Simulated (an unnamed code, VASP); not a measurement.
**One calculation of HgTe, two programs**

The input INCAR:

```
SYSTEM = HgTe
PREC = Accurate
ENCUT = 500
EDIFF = 1E-6
ISMEAR = 0
SIGMA = 0.1
LREAL = .False.
LASPH = .True.
NELM = 120
ALGO = Normal
ISIF = 2
LWAVE = .False.
LCHARG = .False.
GGA = PE
NBANDS = 26
GGA_COMPAT = .False.
```

The input KPOINTS:

```
regular mesh
0
Gamma
  12 12 8
  0 0 0
```

File POSCAR:

```
HgTe
1.0
    3.3262218529      3.3262218529      0.0000000000
   -3.3262218529      3.3262218529      0.0000000000
    0.0000000000      0.0000000000      6.6524437058
Hg Te
2 2
Direct
    0.0000000000      0.0000000000      0.0000000000
    0.5000000000      0.5000000000      0.5000000000
    0.5000000000      0.0000000000      0.7500000000
    0.0000000000      0.5000000000      0.2500000000
```

Input for the unnamed code:

```yaml
crystal:
  lattice:
    - [3.3262218529, 3.3262218529, 0.0]
    - [-3.3262218529, 3.3262218529, 0.0]
    - [0.0, 0.0, 6.6524437058]
  atoms:
    - { symbol: Hg, position: [0.0, 0.0, 0.0] }
    - { symbol: Hg, position: [0.5, 0.5, 0.5] }
    - { symbol: Te, position: [0.5, 0.0, 0.75] }
    - { symbol: Te, position: [0.0, 0.5, 0.25] }
basis:
  ecutwfc: 420
kpoints:
  mp_grid: { grid: [12, 12, 8] }
hamiltonian:
  xc: pbe
scf:
  occupations: { method: gaussian, width: 0.1 }
output:
  forces: true
  stress: true
  eigenvalues: true
```

Alike in both runs: task single point; functional PBE; k mesh 12 × 12 × 8; occupations gaussian, width 0.1 eV; no spin polarisation.

|  | VASP | unnamed code |
| --- | --- | --- |
| version | VASP 6.6.1 | unnamed code |
| potentials or method | VASP PAW PBE potentials, release 64 (Hg, Te) | scalar-relativistic, plane waves, PAW |
| plane-wave cutoff (eV) | 500 | 420 |
| valence electrons in the cell | 36 | 72 |

```csv
,VASP,unnamed code,unnamed code less VASP
gap on the k mesh at the Fermi level (eV),none,none,-
pressure (GPa),0.0,0.0,-0.05
```

A gap of «none» marks a metal or a gap that the smearing closes. VASP's potentials hold 36 valence electrons a cell and the unnamed code's 72, so a difference there can come from the potentials and not from the codes.

Spin-orbit coupling is off throughout.

How long it took:

- unnamed code: 141 s of wall time on 1 thread (processor not recorded), started by `dft run input.yaml --threads 1 --pin off --max-ram 1331MiB --backend cpu --events-out ev --progress --plain --runs-dir out`.

Each run was timed once on a host shared with other jobs, which can slow it. A time includes anything else that the run computed. The unnamed code was a development build.
